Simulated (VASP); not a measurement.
# Tb4WO (F-43m) in VASP: further runs

The runs below take Tb4WO through single point, with PBE.

Program: VASP 6.6.1. These are calculated values, not measurements. Logs are shortened: lines on timing, memory, paths and dates and some standing lists are left out, and cuts for length are marked.

## 1. The cell of the first run

The structure is cubic, space group F-43m (No. 216). Conventional cell: a = 8.394 Å, b = 8.394 Å, c = 8.394 Å, α = 90.00°, β = 90.00°, γ = 90.00°. Within 3.9 Å of Tb (site symmetry 3m) lie 6 Tb at 2.92 to 3.01 Å and 3 W at 3.48 Å and 3 O at 3.48 Å. W (site symmetry -43m) has 12 Tb at 3.48 Å and 4 O at 3.63 Å within 4.6 Å. O (site symmetry -43m) has 12 Tb at 3.48 Å and 4 W at 3.63 Å within 4.6 Å.

The cell was built from a structure type or drawn by symmetry, and may not be a known phase.

## 2. Single point, PBE

INCAR

```
PREC = Accurate
ENCUT = 600
EDIFF = 1E-6
ISMEAR = 0
SIGMA = 0.2
LREAL = False
LASPH = True
NELM = 200
ALGO = Normal
ISIF = 2
LWAVE = False
LCHARG = False
GGA = PE
NBANDS = 37
GGA_COMPAT = False
LMAXMIX = 6
```

KPOINTS

```
regular mesh
0
Gamma
  4 4 4
```

POSCAR

```
Tb4WO
1.0
    0.0000000000      4.1968896766      4.1968896766
    4.1968896766      0.0000000000      4.1968896766
    4.1968896766      4.1968896766      0.0000000000
Tb W O
4 1 1
Direct
    0.8695944775      0.3768018408      0.3768018408
    0.3768018408      0.3768018408      0.3768018408
    0.3768018408      0.8695944775      0.3768018408
    0.3768018408      0.3768018408      0.8695944775
    0.7500000000      0.7500000000      0.7500000000
    0.0000000000      0.0000000000      0.0000000000
```

Potentials or basis: VASP PAW PBE potentials, release 64 (Tb_3, W_sv, O), 4f in core.

On the command line:

```bash
$ cat potpaw_PBE.64/Tb_3/POTCAR potpaw_PBE.64/W_sv/POTCAR potpaw_PBE.64/O/POTCAR > POTCAR
$ mpirun -np 1 vasp_std > vasp.out
```

OUTCAR:

```text
PREC = Accurate
   ENCUT = 600
   EDIFF = 1E-6
   ISMEAR = 0
   LREAL = False
   LASPH = True
   NELM = 200
   ISIF = 2
   GGA = PE

 ion  position               nearest neighbor table
   1  0.870  0.377  0.377-   2 2.92   3 2.92   4 2.92   2 3.01   4 3.01   3 3.01   5 3.48   5 3.48
                             5 3.48
   2  0.377  0.377  0.377-   1 2.92   3 2.92   4 2.92   4 3.01   3 3.01   1 3.01   5 3.48   5 3.48
                             5 3.48
   3  0.377  0.870  0.377-   1 2.92   2 2.92   4 2.92   4 3.01   2 3.01   1 3.01   5 3.48   5 3.48
                             5 3.48
   4  0.377  0.377  0.870-   1 2.92   2 2.92   3 2.92   2 3.01   3 3.01   1 3.01   5 3.48   5 3.48
                             5 3.48
   5  0.750  0.750  0.750-   3 3.48   4 3.48   1 3.48   4 3.48   1 3.48   3 3.48   2 3.48   2 3.48
                             2 3.48   1 3.48   3 3.48   4 3.48
   6  0.000  0.000  0.000-

  LATTYP: Found a face centered cubic cell.
 ALAT       =     8.3937793532

  Lattice vectors:

 A1 = (   0.0000000000,   4.1968896766,   4.1968896766)
 A2 = (   4.1968896766,   0.0000000000,   4.1968896766)
 A3 = (   4.1968896766,   4.1968896766,   0.0000000000)

Analysis of symmetry for initial positions (statically):
=====================================================================
 Subroutine PRICEL returns:
 Original cell was already a primitive cell.

 Routine SETGRP: Setting up the symmetry group for a
 face centered cubic supercell.

 Subroutine GETGRP returns: Found 24 space group operations
 (whereof 24 operations were pure point group operations)
 out of a pool of 48 trial point group operations.

The static configuration has the point symmetry T_d .

Analysis of symmetry for dynamics (positions and initial velocities):
=====================================================================
 Subroutine PRICEL returns:
 Original cell was already a primitive cell.

 Routine SETGRP: Setting up the symmetry group for a
 face centered cubic supercell.

 Subroutine GETGRP returns: Found 24 space group operations
 (whereof 24 operations were pure point group operations)
 out of a pool of 48 trial point group operations.

The dynamic configuration has the point symmetry T_d .

 Subroutine INISYM returns: Found 24 space group operations
 (whereof 24 operations are pure point group operations),
 and found     1 'primitive' translations

----------------------------------------------------------------------------------------

                                     Primitive cell

  volume of cell :     147.8470

  direct lattice vectors                    reciprocal lattice vectors
     0.000000000  4.196889677  4.196889677    -0.119135845  0.119135845  0.119135845
     4.196889677  0.000000000  4.196889677     0.119135845 -0.119135845  0.119135845
     4.196889677  4.196889677  0.000000000     0.119135845  0.119135845 -0.119135845

  length of vectors
     5.935298300  5.935298300  5.935298300     0.206349337  0.206349337  0.206349337

  position of ions in fractional coordinates (direct lattice)
     0.869594478  0.376801841  0.376801841
     0.376801841  0.376801841  0.376801841
     0.376801841  0.869594478  0.376801841
     0.376801841  0.376801841  0.869594478
     0.750000000  0.750000000  0.750000000
     0.000000000  0.000000000  0.000000000

  ion indices of the primitive-cell ions
   primitive index   ion index
                 1           1
                 2           2
                 3           3
                 4           4
                 5           5
                 6           6

----------------------------------------------------------------------------------------

 KPOINTS: regular mesh

Automatic generation of k-mesh.
 Grid dimensions read from file:
 generate k-points for:    4    4    4

 Generating k-lattice:

  Cartesian coordinates                     Fractional coordinates (reciprocal lattice)
    -0.029783961  0.029783961  0.029783961     0.250000000  0.000000000  0.000000000
     0.029783961 -0.029783961  0.029783961     0.000000000  0.250000000  0.000000000
     0.029783961  0.029783961 -0.029783961     0.000000000  0.000000000  0.250000000

  Length of vectors
     0.051587334  0.051587334  0.051587334

  Shift w.r.t. Gamma in fractional coordinates (k-lattice)
     0.000000000  0.000000000  0.000000000

 Subroutine IBZKPT returns following result:
 ===========================================

 Found      8 irreducible k-points:

 Following reciprocal coordinates:
            Coordinates               Weight
  0.000000  0.000000  0.000000      1.000000
  0.250000  0.000000  0.000000      8.000000
  0.500000  0.000000  0.000000      4.000000
  0.250000  0.250000  0.000000      6.000000
  0.500000  0.250000  0.000000     24.000000
 -0.250000  0.250000  0.000000     12.000000
  0.500000  0.500000  0.000000      3.000000
 -0.250000  0.500000  0.250000      6.000000
   k-points           NKPTS =      8   k-points in BZ     NKDIM =      8   number of bands    NBANDS=     37
   number of dos      NEDOS =    301   number of ions     NIONS =      6
   total plane-waves  NPLWV = 110592
   dimension x,y,z NGX =    48 NGY =   48 NGZ =   48
   dimension x,y,z NGXF=    96 NGYF=   96 NGZF=   96
   ions per type =               4   1   1
   NGX,Y,Z   is equivalent  to a cutoff of  13.44, 13.44, 13.44 a.u.
   NGXF,Y,Z  is equivalent  to a cutoff of  26.89, 26.89, 26.89 a.u.
 SYSTEM =  unknown system
   PREC   = accura    normal or accurate (medium, high low for compatibility)
   ISTART =      0    job   : 0-new  1-cont  2-samecut
   ICHARG =      2    charge: 1-file 2-atom 10-const
   ISPIN  =      1    spin polarized calculation?
   LNONCOLLINEAR =      F non collinear calculations
   LSORBIT =      F    spin-orbit coupling
   LASPH  =      T    aspherical Exc in radial PAW
   ENCUT  =  600.0 eV  44.10 Ry    6.64 a.u.  11.85 11.85 11.85*2*pi/ulx,y,z
   NELM   =    200;   NELMIN=  2; NELMDL= -5     # of ELM steps
   EDIFF  = 0.1E-05   stopping-criterion for ELM
   LREAL  =      F    real-space projection
   EDIFFG = 0.1E-04   stopping-criterion for IOM
   NSW    =      0    number of steps for IOM
   IBRION =     -1    ionic relax: 0-MD 1-quasi-New 2-CG
   NFREE  =      0    steps in history (QN), initial steepest desc. (CG)
   ISIF   =      2    stress and relaxation
   ISYM   =      2    0-nonsym 1-usesym 2-fastsym
   POTIM  = 0.5000    time-step for ionic-motion
   TEBEG  =    0.0;   TEEND  =   0.0 temperature during run
   PSTRESS=    0.0 pullay stress
   NELECT =      56.0000    total number of electrons
   NUPDOWN=      -1.0000    fix difference up-down
   EMIN   =  10.00;   EMAX   =-10.00  energy-range for DOS
   EFERMI =   0.00;   METHOD = LEGACY
   ISMEAR =     0;   SIGMA  =   0.20  broadening in eV -4-tet -1-fermi 0-gaus
   EFERMI_NEDOS =   21; number of points for ismear=-14 and -15
   IALGO  =     38    algorithm
   IMIX   =      4    mixing-type and parameters
     AMIX     =   0.40;   BMIX     =  1.00
     AMIX_MAG =   1.60;   BMIX_MAG =  1.00
  volume/ion in A,a.u.               =      24.64       166.29
  Fermi-wavevector in a.u.,A,eV,Ry     =   1.184495  2.238371 19.089365  1.403029
  Thomas-Fermi vector in A             =   2.320708
   LORBIT       =      0    0 simple, 1 ext, 2 COOP (PROOUT), +10 PAW based schemes
   GGA     = PE    functional components
   LHFCALC =     F    Hartree Fock is set to
   AEXX    =    0.0000 exact exchange contribution
   IVDW    =     0    specifies the selected vdW correction
   LEPSILON=     F    determine dielectric tensor
   LRPA    =     F    only Hartree local field effects (RPA)
 non-spin polarized calculation
 Gauss-broadening in eV      SIGMA  =   0.20
  energy-cutoff  :      600.00
  volume of cell :      147.85
 maximum number of plane-waves:      4960
   NGX = 23   NGY = 23   NGZ = 23

 number of electron      56.0000005 magnetization

 Free energy of the ion-electron system (eV)
  ---------------------------------------------------
  ext. energy  EPLUGINS =         0.00000000
  ---------------------------------------------------
  free energy    TOTEN  =       -29.27083589 eV

  energy without entropy =      -29.12789039  energy(sigma->0) =      -29.19936314

 E-fermi :   3.7203     XC(G=0): -10.3529

 val. band max:        3.6729475514   @ k =   0.5000   0.2500   0.0000
 cond. band min:       3.7322512923   @ k =  -0.2500   0.5000   0.2500
 fundamental gap:      0.0593037408
 Fermi energy:         3.7202689654

 k-point     1 :       0.0000    0.0000    0.0000
  band No.  band energies     occupation
      1     -70.2678      2.00000
      2     -34.3723      2.00000
      3     -34.3723      2.00000
      4     -34.3723      2.00000
      5     -20.7484      2.00000
      6     -19.4617      2.00000
[... 29 lines left out ...]
     36       8.0301      0.00000
     37       8.6416      0.00000

 k-point     2 :       0.2500    0.0000    0.0000
  band No.  band energies     occupation
      1     -70.2678      2.00000
      2     -34.3723      2.00000
      3     -34.3723      2.00000
      4     -34.3721      2.00000
      5     -20.5375      2.00000
      6     -19.3928      2.00000
[... 29 lines left out ...]
     36       7.1810      0.00000
     37       7.5579      0.00000

 k-point     3 :       0.5000    0.0000    0.0000
  band No.  band energies     occupation
      1     -70.2678      2.00000
      2     -34.3723      2.00000
      3     -34.3723      2.00000
      4     -34.3721      2.00000
      5     -20.2897      2.00000
      6     -19.2837      2.00000
[... 29 lines left out ...]
     36       5.9031      0.00000
     37       6.6057      0.00000
[... 121 lines left out ...]
 k-point     7 :       0.5000    0.5000    0.0000
  band No.  band energies     occupation
      1     -70.2678      2.00000
      2     -34.3722      2.00000
      3     -34.3722      2.00000
      4     -34.3721      2.00000
      5     -19.8542      2.00000
      6     -19.7053      2.00000
[... 29 lines left out ...]
     36       5.8867      0.00000
     37       6.2166      0.00000

 k-point     8 :      -0.2500    0.5000    0.2500
  band No.  band energies     occupation
      1     -70.2678      2.00000
      2     -34.3723      2.00000
      3     -34.3722      2.00000
      4     -34.3721      2.00000
      5     -19.8260      2.00000
      6     -19.6536      2.00000
[... 29 lines left out ...]
     36       5.8131      0.00000
     37       6.0021      0.00000

------------------------ aborting loop because EDIFF is reached ----------------------------------------

  FORCE on cell =-STRESS in cart. coord.  units (eV):
  Direction    XX          YY          ZZ          XY          YZ          ZX
  --------------------------------------------------------------------------------------
  -------------------------------------------------------------------------------------
  Total        0.7433274      0.7433274      0.7433274     -0.0000000      0.0000000      0.0000000
  in kB        8.0552327      8.0552327      8.0552327     -0.0000000      0.0000000      0.0000000
  external PRESSURE =       8.0552327 kB  Pullay stress =       0.0000000 kB

 VOLUME and BASIS-vectors are now :
 -----------------------------------------------------------------------------
  energy-cutoff  :      600.00
  volume of cell :      147.85
      direct lattice vectors                 reciprocal lattice vectors
     0.000000000  4.196889677  4.196889677    -0.119135845  0.119135845  0.119135845
     4.196889677  0.000000000  4.196889677     0.119135845 -0.119135845  0.119135845
     4.196889677  4.196889677  0.000000000     0.119135845  0.119135845 -0.119135845

 POSITION                                       TOTAL-FORCE (eV/Angst)
 -----------------------------------------------------------------------------------
      3.16279      5.23099      5.23099        -0.004704      0.004704      0.004704
      3.16279      3.16279      3.16279        -0.004704     -0.004704     -0.004704
      5.23099      3.16279      5.23099         0.004704     -0.004704      0.004704
      5.23099      5.23099      3.16279         0.004704      0.004704     -0.004704
      6.29533      6.29533      6.29533         0.000000      0.000000      0.000000
      0.00000      0.00000      0.00000         0.000000      0.000000      0.000000
 -----------------------------------------------------------------------------------
    total drift:                                0.000000      0.000000      0.000000

  FREE ENERGIE OF THE ION-ELECTRON SYSTEM (eV)
  ---------------------------------------------------
  free  energy   TOTEN  =       -29.2708358875 eV

  energy  without entropy=      -29.1278903911  energy(sigma->0) =      -29.19936314
```

It took 82 s on 1 thread of Intel Xeon Platinum 8488C (Sapphire Rapids), shared host; peak memory 0.34 GiB.

Results:

* Free energy: -29.2708 eV
* Pressure: 0.8 GPa
* Largest force: 0.008 eV/Å
* Band gap on the k mesh: zero (bands 28 and 29 overlap by 0.06 eV)

Forces on the atoms (eV/Å):
```
Tb  -0.005  0.005  0.005
Tb  -0.005 -0.005 -0.005
Tb   0.005 -0.005  0.005
Tb   0.005  0.005 -0.005
W    0.000  0.000  0.000
O    0.000  0.000  0.000
```

Caveat: spin-orbit coupling is left out, which moves the levels of the heavy elements; the 4f electrons are frozen in the core, so they carry no moment and show no levels; the run has no spin polarisation. With open d or f shells a metallic result of PBE can be an artefact of self-interaction; +U or a hybrid may open a gap.

[end of part 1 of 2]
